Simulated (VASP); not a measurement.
# Si (Fd-3m) in VASP: single point with r2SCAN

Aim: the single point of Si with r2SCAN.

All numbers are computed with VASP 6.6.1; they aren't measurements. Logs are shortened: lines on timing, memory, paths and dates and some standing lists are left out, and cuts for length are marked.

## 1. The cell of the first run

The structure is cubic, space group Fd-3m (No. 227). Conventional cell: a = 5.470 Å, b = 5.470 Å, c = 5.470 Å, α = 90.00°, β = 90.00°, γ = 90.00°. Within 3.1 Å of Si (site symmetry -43m) lie 4 Si at 2.37 Å.

## 2. Single point, r2SCAN

The input, POSCAR:

```
Si
1.0
    3.8676348418     -0.0000000290      0.0000000000
   -1.9338173958      3.3494700401      0.0000000000
    0.0000000000      0.0000000000      9.4737317971
Si
6
Direct
    0.0000000000      0.0000000000     -0.0000001833
    0.6666666667      0.3333333333      0.0833335167
    0.6666666667      0.3333333333      0.3333331500
    0.3333333333      0.6666666667      0.4166668500
    0.3333333333      0.6666666667      0.6666664833
    0.0000000000      0.0000000000      0.7500001833
```

The input, INCAR.step1:

```
  ALGO = Normal
  EDIFF = 1E-5
  ENCUT = 550
  GGA = PE
  GGA_COMPAT = F
  ISMEAR = 0
  LASPH = T
  LCHARG = F
  LREAL = F
  LWAVE = T
  NBANDS = 21
  NELM = 120
  PREC = Accurate
  SIGMA = 0.02
```

The input, INCAR.step2:

```
  ALGO = Normal
  EDIFF = 1E-6
  ENCUT = 550
  GGA_COMPAT = F
  ISIF = 2
  ISMEAR = 0
  ISTART = 1
  LASPH = T
  LCHARG = F
  LMIXTAU = T
  LREAL = F
  LWAVE = F
  METAGGA = R2SCAN
  NBANDS = 21
  NELM = 120
  PREC = Accurate
  SIGMA = 0.02
```

The input, KPOINTS:

```
k-points
0
Gamma
  9 9 4
```

Potentials or basis: VASP PAW PBE potentials, release 64 (Si).

Run with:

```sh
$ cat potpaw_PBE.64/Si/POTCAR > POTCAR
$ cp INCAR.step1 INCAR
$ mpirun -np 1 vasp_std > vasp.out
$ cp INCAR.step2 INCAR
$ mpirun -np 1 vasp_std > vasp.out
```

OUTCAR:

```text
EDIFF = 1E-6
   ENCUT = 550
   ISIF = 2
   ISMEAR = 0
   ISTART = 1
   LASPH = T
   LREAL = F
   METAGGA = R2SCAN
   NELM = 120
   PREC = Accurate

 ion  position               nearest neighbor table
   1  0.000  0.000  1.000-   6 2.37   2 2.37   2 2.37   2 2.37
   2  0.667  0.333  0.083-   3 2.37   1 2.37   1 2.37   1 2.37
   3  0.667  0.333  0.333-   2 2.37   4 2.37   4 2.37   4 2.37
   4  0.333  0.667  0.417-   5 2.37   3 2.37   3 2.37   3 2.37
   5  0.333  0.667  0.667-   4 2.37   6 2.37   6 2.37   6 2.37
   6  0.000  0.000  0.750-   1 2.37   5 2.37   5 2.37   5 2.37

  LATTYP: Found a hexagonal cell.
 ALAT       =     3.8676348418
 C/A-ratio  =     2.4494897229

  Lattice vectors:

 A1 = (   3.8676348418,  -0.0000000290,   0.0000000000)
 A2 = (  -1.9338173958,   3.3494700401,   0.0000000000)
 A3 = (   0.0000000000,   0.0000000000,   9.4737317971)

Analysis of symmetry for initial positions (statically):
=====================================================================
 Subroutine PRICEL returns following result:

  LATTYP: Found a face centered cubic cell.
 ALAT       =     5.4696616186

  Lattice vectors:

 A1 = (   1.9338174123,  -1.1164900229,  -3.1579105997)
 A2 = (   3.8676348412,  -0.0000000287,  -0.0000000019)
 A3 = (   1.9338173958,  -3.3494700401,   0.0000000000)

   3 primitive cells build up your supercell.

 Routine SETGRP: Setting up the symmetry group for a
 hexagonal supercell.

 Subroutine GETGRP returns: Found 12 space group operations
 (whereof  6 operations were pure point group operations)
 out of a pool of 24 trial point group operations.

The static configuration has the point symmetry C_3v.
 The point group associated with its full space group is D_3d.

Analysis of symmetry for dynamics (positions and initial velocities):
=====================================================================
 Subroutine PRICEL returns following result:

  LATTYP: Found a face centered cubic cell.
 ALAT       =     5.4696616186

  Lattice vectors:

 A1 = (   1.9338174123,  -1.1164900229,  -3.1579105997)
 A2 = (   3.8676348412,  -0.0000000287,  -0.0000000019)
 A3 = (   1.9338173958,  -3.3494700401,   0.0000000000)

   3 primitive cells build up your supercell.

 Routine SETGRP: Setting up the symmetry group for a
 hexagonal supercell.

 Subroutine GETGRP returns: Found 12 space group operations
[... 104 lines left out ...]
   EDIFF  = 0.1E-05   stopping-criterion for ELM
   LREAL  =      F    real-space projection
   EDIFFG = 0.1E-04   stopping-criterion for IOM
   NSW    =      0    number of steps for IOM
   IBRION =     -1    ionic relax: 0-MD 1-quasi-New 2-CG
   NFREE  =      0    steps in history (QN), initial steepest desc. (CG)
   ISIF   =      2    stress and relaxation
   ISYM   =      2    0-nonsym 1-usesym 2-fastsym
   POTIM  = 0.5000    time-step for ionic-motion
   TEBEG  =    0.0;   TEEND  =   0.0 temperature during run
   PSTRESS=    0.0 pullay stress
   NELECT =      24.0000    total number of electrons
   NUPDOWN=      -1.0000    fix difference up-down
   EMIN   =  10.00;   EMAX   =-10.00  energy-range for DOS
   EFERMI =   0.00;   METHOD = LEGACY
   ISMEAR =     0;   SIGMA  =   0.02  broadening in eV -4-tet -1-fermi 0-gaus
   EFERMI_NEDOS =   21; number of points for ismear=-14 and -15
   IALGO  =     38    algorithm
   IMIX   =      4    mixing-type and parameters
     AMIX     =   0.40;   BMIX     =  1.00
     AMIX_MAG =   1.60;   BMIX_MAG =  1.00
  volume/ion in A,a.u.               =      20.45       138.03
  Fermi-wavevector in a.u.,A,eV,Ry     =   0.950235  1.795684 12.285334  0.902947
  Thomas-Fermi vector in A             =   2.078593
   LORBIT       =      0    0 simple, 1 ext, 2 COOP (PROOUT), +10 PAW based schemes
   METAGGA = R2SCAN    functional components
   LHFCALC =     F    Hartree Fock is set to
   AEXX    =    0.0000 exact exchange contribution
   IVDW    =     0    specifies the selected vdW correction
   LEPSILON=     F    determine dielectric tensor
   LRPA    =     F    only Hartree local field effects (RPA)
 non-spin polarized calculation
 Gauss-broadening in eV      SIGMA  =   0.02
  energy-cutoff  :      550.00
  volume of cell :      122.73
 maximum number of plane-waves:      3631
 NGX is ok and might be reduce to    30

 number of electron      24.0000000 magnetization

 Free energy of the ion-electron system (eV)
  ---------------------------------------------------
  ext. energy  EPLUGINS =         0.00000000
  ---------------------------------------------------
  free energy    TOTEN  =       -52.63908952 eV

  energy without entropy =      -52.63908952  energy(sigma->0) =      -52.63908952

 E-fermi :   5.6110     XC(G=0):  -9.7698

 val. band max:        5.5215292846   @ k =   0.0000   0.0000   0.0000
 cond. band min:       6.4275691377   @ k =   0.4444   0.0000   0.2500
 fundamental gap:      0.9060398531
 Fermi energy:         5.6110387985

 k-point     1 :       0.0000    0.0000    0.0000
  band No.  band energies     occupation
      1      -6.8533      2.00000
      2      -5.4326      2.00000
      3      -5.4326      2.00000
      4       0.0383      2.00000
      5       0.0383      2.00000
      6       4.4777      2.00000
[... 565 lines left out ...]
     20      10.6874      0.00000
     21      10.8463      0.00000

 [... further k-points ...]

------------------------ aborting loop because EDIFF is reached ----------------------------------------

  FORCE on cell =-STRESS in cart. coord.  units (eV):
  Direction    XX          YY          ZZ          XY          YZ          ZX
  --------------------------------------------------------------------------------------
  -------------------------------------------------------------------------------------
  Total       -1.1828714     -1.1828714     -1.1954741      0.0000000     -0.0000000      0.0000000
  in kB      -15.4420688    -15.4420688    -15.6065929      0.0000000     -0.0000000      0.0000000
  external PRESSURE =     -15.4969102 kB  Pullay stress =       0.0000000 kB

 VOLUME and BASIS-vectors are now :
 -----------------------------------------------------------------------------
  energy-cutoff  :      550.00
  volume of cell :      122.73
      direct lattice vectors                 reciprocal lattice vectors
     3.867634842 -0.000000029  0.000000000     0.258555951  0.149277345  0.000000000
    -1.933817396  3.349470040  0.000000000     0.000000002  0.298554694  0.000000000
     0.000000000  0.000000000  9.473731797     0.000000000  0.000000000  0.105555025

 POSITION                                       TOTAL-FORCE (eV/Angst)
 -----------------------------------------------------------------------------------
      0.00000      0.00000      9.47373         0.000000      0.000000      0.000800
      1.93382      1.11649      0.78948        -0.000000      0.000000     -0.000800
      1.93382      1.11649      3.15791         0.000000      0.000000      0.000800
      0.00000      2.23298      3.94739        -0.000000     -0.000000     -0.000800
      0.00000      2.23298      6.31582         0.000000      0.000000      0.000800
      0.00000      0.00000      7.10530        -0.000000     -0.000000     -0.000800
 -----------------------------------------------------------------------------------
    total drift:                               -0.000000     -0.000000      0.000000

  FREE ENERGIE OF THE ION-ELECTRON SYSTEM (eV)
  ---------------------------------------------------
  free  energy   TOTEN  =       -52.6390895239 eV

  energy  without entropy=      -52.6390895239  energy(sigma->0) =      -52.63908952
```

OUTCAR.step1:

```text
EDIFF = 1E-5
   ENCUT = 550
   GGA = PE
   ISMEAR = 0
[... 828 lines left out ...]
      1.93382      1.11649      3.15791        -0.000000      0.000000      0.000960
      0.00000      2.23298      3.94739         0.000000     -0.000000     -0.000960
      0.00000      2.23298      6.31582        -0.000000      0.000000      0.000960
      0.00000      0.00000      7.10530         0.000000     -0.000000     -0.000960
 -----------------------------------------------------------------------------------
    total drift:                               -0.000000     -0.000000      0.000000

  FREE ENERGIE OF THE ION-ELECTRON SYSTEM (eV)
  ---------------------------------------------------
  free  energy   TOTEN  =       -32.5473887234 eV

  energy  without entropy=      -32.5473887234  energy(sigma->0) =      -32.54738872
```

OSZICAR.step1:

```text
N       E                     dE             d eps       ncg     rms          rms(c)
DAV:   1     0.461376259792E+02    0.46138E+02   -0.94990E+03  1806   0.962E+02
DAV:   2    -0.295253033556E+02   -0.75663E+02   -0.72373E+02  2279   0.140E+02
DAV:   3    -0.330057432569E+02   -0.34804E+01   -0.34557E+01  2316   0.270E+01
DAV:   4    -0.330505499405E+02   -0.44807E-01   -0.44747E-01  2426   0.382E+00
DAV:   5    -0.330511875861E+02   -0.63765E-03   -0.63760E-03  2301   0.447E-01    0.823E+00
DAV:   6    -0.327037256161E+02    0.34746E+00   -0.16419E-01  2137   0.165E+00    0.502E+00
DAV:   7    -0.325437367733E+02    0.15999E+00   -0.35764E-01  2088   0.255E+00    0.284E-01
DAV:   8    -0.325464898951E+02   -0.27531E-02   -0.20896E-02  2183   0.656E-01    0.120E-01
DAV:   9    -0.325472292573E+02   -0.73936E-03   -0.94069E-04  2338   0.164E-01    0.918E-02
DAV:  10    -0.325473905576E+02   -0.16130E-03   -0.22994E-04  2117   0.711E-02    0.272E-02
DAV:  11    -0.325473887234E+02    0.18341E-05   -0.32887E-06  1650   0.101E-02
   1 F= -.32547389E+02 E0= -.32547389E+02  d E =-.104480E-24
```

It took 9.4 min on 1 thread of Intel Xeon 8481C, shared host; peak memory 0.29 GiB.

Results:

| Property | Result |
| --- | --- |
| Free energy | -52.6391 eV |
| Pressure | -1.5 GPa |
| Band gap on the k mesh | 0.91 eV |

Levels at points of the mesh, in eV from the valence-band top:
```tsv
k point	band 8	band 9	band 10	band 11	band 12	band 13	band 14	band 15	band 16	band 17
(0.00, 0.00, 0.00)	-1.04	-1.04	0.00	0.00	0.00	2.03	2.03	2.75	2.75	2.75
(0.00, 0.00, 0.50)	-1.25	-0.47	-0.47	-0.47	-0.47	1.80	2.60	2.60	3.42	3.42
```

Caveat: the PAW data sets were made with another functional, which shifts forces and pressure a little. A k mesh can miss the band edges.
